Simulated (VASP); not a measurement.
Set up this calculation in VASP 6.6.1, as the native input.

```
Task                   : relaxation of the atoms
Functional             : revPBE
Potentials or basis    : VASP PAW PBE potentials, release 64 (Li_sv, H)
Cutoff                 : 650 eV
k mesh                 : 1 × 1 × 1
Occupations            : gaussian, width 0.03 eV
Spin                   : no spin polarisation
Tolerance level        : standard
Purpose                : geometry
Further INCAR settings : ALGO = Normal; EDIFF = 1e-07; NELMDL = -8; IBRION = 2; EDIFFG = -0.01; NSW = 120; ISIF = 0
```

The structure of LiH lies in POSCAR:

```
LiH
1.0
    9.0000000000      0.0000000000      0.0000000000
    0.0000000000      9.0000000000      0.0000000000
    0.0000000000      0.0000000000     11.0000000000
Li H
1 1
Direct
    0.5016580000      0.4988610000      0.4289430000
    0.4972290000      0.5031320000      0.5762910000
```

This cell differs from its parent crystal: atoms moved at random.

One way to write it, as run:

INCAR

```
GGA      = RE             # functional
ISMEAR   = 0              # smearing method
SIGMA    = 0.03           # smearing width, eV
LWAVE    = False          # write WAVECAR
LCHARG   = False          # write CHGCAR
ISIF     = 0              # what is computed and relaxed
NSW      = 120            # ionic steps
PREC     = Accurate       # precision mode
LASPH    = True           # aspherical terms in the spheres
LREAL    = False          # projectors in reciprocal space
ALGO     = Normal         # electronic algorithm
EDIFF    = 1E-7           # SCF threshold, eV
NELM     = 120            # most SCF steps
GGA_COMPAT= False        
IBRION   = 2              # ionic algorithm
EDIFFG   = -0.01          # ionic threshold
NELMIN   = 4            
ENCUT    = 650            # plane-wave cutoff, eV
EFERMI   = MIDGAP       
NELMDL   = -8
```

KPOINTS

```
k-points
0
Gamma
  1 1 1
```

Potentials or basis: VASP PAW PBE potentials, release 64 (Li_sv, H).

Run with:

```bash
$ cat potpaw_PBE.64/Li_sv/POTCAR potpaw_PBE.64/H/POTCAR > POTCAR
$ mpirun -np 1 vasp_gam > vasp.out
```

It gave:

```json
{
  "Energy gained by relaxing": "0.0 meV/atom",
  "Ionic steps": "2",
  "Largest force after relaxing": "0.009 eV/Å",
  "Gap between the frontier levels": "2.68 eV"
}
```

Caveat: the cell differs from its parent crystal (atoms moved at random); the PAW data sets were made with another functional, which shifts forces and pressure a little.

Wall time 71 s on 1 thread of Intel(R) Xeon(R) 6975P-C (Granite Rapids) (shared host), peak memory 1 GiB.
